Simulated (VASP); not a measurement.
A run of VASP 6.6.1 is set up as follows.

The input INCAR:

```
ALGO = Normal ; EDIFF = 1E-6
ENCUT = 600 ; GGA = PE
GGA_COMPAT = F ; ISIF = 2
ISMEAR = 0 ; LASPH = T
LCHARG = F ; LREAL = F
LWAVE = F ; NBANDS = 41
NELM = 120 ; PREC = Accurate
SIGMA = 0.01
```

KPOINTS

```
k-points
0
Gamma
  6 6 2
```

The input POSCAR:

```
MgCd3Te4
1.0
    4.6667929147      0.0000000000      0.0000000000
    0.0000000000      4.6667929147      0.0000000000
    0.0000000000      0.0000000000     13.1445745466
Mg Cd Te
1 3 4
Direct
    0.0000000000      0.0000000000      0.5000000000
    0.0000000000      0.0000000000      0.0000000000
    0.5000000000      0.5000000000      0.2524806394
    0.5000000000      0.5000000000      0.7475193606
    0.5000000000      0.0000000000      0.3792771938
    0.0000000000      0.5000000000      0.6207228062
    0.5000000000      0.0000000000      0.8737783366
    0.0000000000      0.5000000000      0.1262216634
```

Potentials or basis: VASP PAW PBE potentials, release 64 (Mg, Cd, Te).

Run with:

```bash
$ cat potpaw_PBE.64/Mg/POTCAR potpaw_PBE.64/Cd/POTCAR potpaw_PBE.64/Te/POTCAR > POTCAR
$ mpirun -np 1 vasp_std > vasp.out
```

Question: Predict the pressure.

Answer: 0.1 GPa.

Question: Predict the band gap on the k mesh.

Answer: 0.96 eV.

Question: Predict the largest force.

Answer: 0.016 eV/Å.

Forces on the atoms (eV/Å):
```
Mg   0.000  0.000  0.000
Cd   0.000  0.000  0.000
Cd   0.000  0.000  0.000
Cd   0.000  0.000  0.000
Te   0.000  0.000  0.016
Te   0.000  0.000 -0.016
Te   0.000  0.000  0.000
Te   0.000  0.000  0.000
```

Caveat: spin-orbit coupling is left out, which moves the levels of the heavy elements.

Timing: the PBE single point behind this (8 atoms in its input) needed 6.1 min on one MPI rank of virtual AMD Turin. The host was shared, so the time is rough.
